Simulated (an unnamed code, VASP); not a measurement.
**SiGe: VASP beside the unnamed code**

The input INCAR:

```
SYSTEM = SiGe
  PREC = Accurate
  ENCUT = 520
  EDIFF = 1E-6
  ISMEAR = 0
  SIGMA = 0.03
  LREAL = .FALSE.
  LASPH = .TRUE.
  NELM = 100
  ALGO = Normal
  ISIF = 2
  LWAVE = .FALSE.
  LCHARG = .FALSE.
  NBANDS = 26
```

Contents of KPOINTS:

```
Automatic mesh
0
G
  12 12 6
  0 0 0
```

Contents of POSCAR:

```
SiGe
1.0
    3.7539145622      0.0000000000      0.0000000000
   -1.8769572811      3.2509853745      0.0000000000
    0.0000000000      0.0000000000      6.7945853576
Si Ge
2 2
Direct
    0.6666666667      0.3333333333      0.8745031008
    0.3333333333      0.6666666667      0.3745031008
    0.6666666667      0.3333333333      0.5004958992
    0.3333333333      0.6666666667      0.0004958992
```

Input for the unnamed code:

```yaml
crystal:
  lattice:
    - [3.7539145622, 0.0, 0.0]
    - [-1.8769572811, 3.2509853745, 0.0]
    - [0.0, 0.0, 6.7945853576]
  atoms:
    - { symbol: Si, position: [0.6666666667, 0.3333333333, 0.8745031008] }
    - { symbol: Si, position: [0.3333333333, 0.6666666667, 0.3745031008] }
    - { symbol: Ge, position: [0.6666666667, 0.3333333333, 0.5004958992] }
    - { symbol: Ge, position: [0.3333333333, 0.6666666667, 0.0004958992] }
basis:
  ecutwfc: 420
kpoints:
  mp_grid: { grid: [12, 12, 6] }
hamiltonian:
  xc: lda
  pseudopotentials: { kind: paw, paw: { folder: soft_1 } }
scf:
  occupations: { method: gaussian, width: 0.03 }
output:
  forces: true
  stress: true
  eigenvalues: true
```

Alike in both runs: task single point; functional LDA; k mesh 12 × 12 × 6; occupations gaussian, width 0.03 eV; no spin polarisation.

|  | VASP | unnamed code |
| --- | --- | --- |
| version | VASP 6.6.1 | unnamed code |
| potentials or method | VASP PAW LDA potentials, release 64 (Si, Ge_d), cutoff 520 eV | scalar-relativistic, plane waves, PAW |
| valence electrons in the cell | 36 | 36 |

```tsv
	VASP	unnamed code	unnamed code less VASP
gap on the k mesh at the Fermi level (eV)	0.12	0.12	-0.002
least direct gap on the mesh (eV)	0.24	0.23	-0.009
pressure (GPa)	1.1	1.1	-0.07
traceless stress, the component that is largest in VASP (GPa)	-11.52	-11.46	+0.059
rms of the force components (eV/Å)	0.393	0.389	-0.0036
```

LDA's correlation is that of Perdew and Zunger in VASP and of Perdew and Wang (1992) in the unnamed code. Atom by atom the forces differ by 0.004 eV/Å (rms over components).

How long it took:

|  | VASP | unnamed code |
| --- | --- | --- |
| wall time | not given | 22 s |
| run on | 1 core | 1 thread |
| processor | AMD EPYC 9R45 (Zen 5) | Arm Neoverse N1 |
| launch command | `mpirun -np 1 vasp_std > vasp.out` | `dft run input.yaml --threads 1 --pin off --max-ram 2048MiB --backend cpu --events-out ev --progress --plain --runs-dir out` |

Each time is that of a single run on a shared host, so it is rough. A time includes anything else that the run computed. The unnamed code was a development build. These times show the scale of the cost.
